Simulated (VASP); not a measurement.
Input of a VASP 6.6.1 run:

INCAR

```
ALGO     = Normal         # electronic algorithm
EDIFF    = 1E-6           # SCF threshold, eV
ENCUT    = 520            # plane-wave cutoff, eV
GGA      = PE             # functional
ISIF     = 2              # what is computed and relaxed
ISMEAR   = -1             # smearing method
LASPH    = True           # aspherical terms in the spheres
LCHARG   = False          # write CHGCAR
LREAL    = False          # projectors in reciprocal space
LWAVE    = False          # write WAVECAR
NBANDS   = 22             # bands
NELM     = 60             # most SCF steps
PREC     = Accurate       # precision mode
SIGMA    = 0.02           # smearing width, eV
```

KPOINTS

```
k-points
0
Gamma
  6 6 4
```

File POSCAR:

```
NaI
1.0
    5.4164912224     -0.0406236841      0.0000000000
   -2.7434267537      4.7111308400      0.0000000000
    0.0000000000      0.0000000000      6.4591494862
Na I
2 2
Direct
    0.3351053003      0.6666945346     -0.0625030748
    0.6648946997      0.3333054654      0.4374969252
    0.3359675478      0.6667208386      0.4375030748
    0.6640324522      0.3332791614      0.9375030748
```

Potentials or basis: VASP PAW PBE potentials, release 64 (Na_pv, I).

Run with:

```sh
$ cat potpaw_PBE.64/Na_pv/POTCAR potpaw_PBE.64/I/POTCAR > POTCAR
$ mpirun -np 1 vasp_std > vasp.out
```

Problem. What does it give for the pressure?

Solution. 0.4 GPa.

Problem. Predict the band gap on the k mesh.

Solution. 3.56 eV.

Forces in eV/Å, atoms in the order of the input:
```
Na  -0.002  0.000  0.000
Na   0.002  0.000  0.000
I    0.000  0.000  0.000
I    0.000  0.000  0.000
```

Caveat: the cell differs from its parent crystal (shear xy strain -1.5%); the structure was generated, so it needn't be the stable form of NaI; spin-orbit coupling is left out, which moves the levels of the heavy elements. A k mesh can miss the band edges.

Run time: the PBE single point behind this (4 atoms in its input) took 5.5 min of wall time on one MPI rank of Intel Xeon 8259CL. The host was shared with other jobs, which can slow a run.
